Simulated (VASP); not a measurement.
**SrO: single point with PBE**

Crystal: SrO.

```
Sr O
1.0
     0.00000    2.57483    2.57483
     2.57483    0.00000    2.57483
     2.57483    2.57483    0.00000
Sr O
1 1
Direct
  0.50000 0.50000 0.50000
  0.00000 0.00000 0.00000
```

```json
{
  "Program": "VASP 6.6.1",
  "Task": "single point",
  "Functional": "PBE",
  "Potentials or basis": "VASP PAW PBE potentials, release 64 (Sr_sv, O)",
  "Cutoff": "600 eV",
  "k mesh": "7 × 7 × 7",
  "Occupations": "gaussian, width 0.01 eV",
  "Spin": "no spin polarisation"
}
```

| Quantity | Value |
| --- | --- |
| Pressure | 2.8 GPa |
| Band gap on the k mesh | 3.36 eV (least direct gap 3.47 eV) |

Levels at points of the mesh, in eV from the valence-band top:
```tsv
k point	band 6	band 7	band 8	band 9	band 10	band 11
(0.00, 0.00, 0.00)	0.00	0.00	0.00	3.95	6.20	6.20
```

Wall time 20 s on 1 thread of Intel Xeon 8481C, with other jobs on the host, peak memory 0.17 GiB.

Caveat: an odd mesh through Γ misses points on the zone boundary, where band edges can lie.
